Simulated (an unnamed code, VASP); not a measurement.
## B2O: VASP beside the unnamed code

Contents of INCAR:

```
SYSTEM = B2O
  PREC = Accurate
  ENCUT = 520
  EDIFF = 1E-6
  ISMEAR = 0
  SIGMA = 0.15
  LREAL = .False.
  LASPH = .True.
  NELM = 100
  ALGO = Fast
  ISIF = 2
  LWAVE = .False.
  LCHARG = .False.
  GGA = PE
  IVDW = 12
  NBANDS = 21
```

File KPOINTS:

```
regular mesh
0
Gamma
  21 21 6
  0 0 0
```

POSCAR

```
B2O
1.0
    2.4393504303      0.0000000000      0.0000000000
   -1.2196752152      2.1125394414      0.0000000000
    0.0000000000      0.0000000000      9.2738060761
B O
4 2
Direct
    0.0000000000      0.0000000000      0.4099026039
    0.0000000000      0.0000000000      0.5900973961
    0.6666666667      0.3333333333      0.0293462865
    0.3333333333      0.6666666667      0.9706537135
    0.6666666667      0.3333333333      0.3525784977
    0.3333333333      0.6666666667      0.6474215023
```

Input for the unnamed code:

```yaml
crystal:
  lattice:
    - [2.4393504303, 0.0, 0.0]
    - [-1.2196752152, 2.1125394414, 0.0]
    - [0.0, 0.0, 9.2738060761]
  atoms:
    - { symbol: B, position: [0.0, 0.0, 0.4099026039] }
    - { symbol: B, position: [0.0, 0.0, 0.5900973961] }
    - { symbol: B, position: [0.6666666667, 0.3333333333, 0.0293462865] }
    - { symbol: B, position: [0.3333333333, 0.6666666667, 0.9706537135] }
    - { symbol: O, position: [0.6666666667, 0.3333333333, 0.3525784977] }
    - { symbol: O, position: [0.3333333333, 0.6666666667, 0.6474215023] }
basis:
  ecutwfc: 520.0
kpoints:
  mp_grid: { grid: [21, 21, 6] }
hamiltonian:
  xc: pbe
  dispersion: d3bj
scf:
  occupations: { method: gaussian, width: 0.15 }
output:
  forces: true
  stress: true
  eigenvalues: true
```

Alike in both runs: task single point; functional PBE; dispersion D3(BJ); k mesh 21 × 21 × 6; occupations gaussian, width 0.15 eV; no spin polarisation.

```csv
,VASP,unnamed code
version,VASP 6.6.1,unnamed code
potentials or method,"VASP PAW PBE potentials, release 64 (B, O)","scalar-relativistic, plane waves, PAW"
plane-wave cutoff (eV),520,520
valence electrons in the cell,24,24
```

The unnamed code gave:

| Property | Result |
| --- | --- |
| gap on the k mesh at the Fermi level (eV) | none |
| rms of the force components (eV/Å) | 0.761 |

Problem. Which values does VASP return?

Solution. gap on the k mesh at the Fermi level (eV): none; rms of the force components (eV/Å): 0.765.

Atom by atom the forces differ by 0.009 eV/Å (rms over components). A gap of «none» marks a metal or a gap that the smearing closes.

Run times:

|  | VASP | unnamed code |
| --- | --- | --- |
| wall time | not given | 9.3 s |
| run on | 1 core | 2 threads |
| processor | virtual AMD Turin | Arm Neoverse V1 |
| launch command | `mpirun -np 1 vasp_std > vasp.out` | `dft run input.yaml --threads 2 --pin off --max-ram 4096MiB --backend cpu --events-out ev --progress --plain --runs-dir out` |

Each time is that of a single run on a shared host, so it is rough. A time includes anything else that the run computed. The unnamed code was a development build.
